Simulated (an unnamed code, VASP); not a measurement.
One calculation of BN, two programs

```xyz
4
Lattice="2.5357 -0.0486 0.0507 -1.3099 2.1106 0.0035 0.1348 0.0887 6.5519" Properties=species:S:1:pos:R:3 pbc="T T T"
B     0.0359    1.4062    1.5714
B     1.3767    0.7411    4.9790
N     0.1303    1.4764    4.9836
N     1.1782    0.6778    1.6783
```

Change from the starting cell: all atoms moved at random (sigma 0.06 Å a component), cell strained at random (sigma 0.03).

Alike in both runs: task single point; functional r2SCAN; k mesh 12 × 12 × 4; occupations gaussian, width 0.05 eV; no spin polarisation.

|  | VASP | unnamed code |
| --- | --- | --- |
| version | VASP 6.6.1 | unnamed code |
| potentials or method | VASP PAW PBE potentials, release 64 (B, N) | scalar-relativistic, plane waves, PAW |
| plane-wave cutoff (eV) | 660 | 500 |
| valence electrons in the cell | 16 | 16 |

|  | VASP | unnamed code | unnamed code less VASP |
| --- | --- | --- | --- |
| gap on the k mesh at the Fermi level (eV) | 3.61 | 3.57 | -0.038 |
| least direct gap on the mesh (eV) | 4.94 | 4.92 | -0.016 |
| pressure (GPa) | 13.0 | 12.6 | -0.43 |
| traceless stress, the component that is largest in VASP (GPa) | 28.88 | 28.58 | -0.301 |
| rms of the force components (eV/Å) | 2.219 | 2.233 | +0.0141 |

VASP's potentials were made for PBE, not for r2SCAN. Atom by atom the forces differ by 0.015 eV/Å (rms over components). With one functional, cell and mesh, what is left measures potentials, basis and numerics.

Cost of the runs:

- unnamed code: 11 s of wall time on 2 threads of a virtual AMD Turin (Zen 5), started by `dft run input.yaml --threads 2 --pin off --max-ram 5120MiB --backend cpu --events-out ev --progress --plain --runs-dir out`.

Each time is that of a single run on a shared host, so it is rough. A time includes anything else that the run computed. The unnamed code was a development build. These times show the scale of the cost.
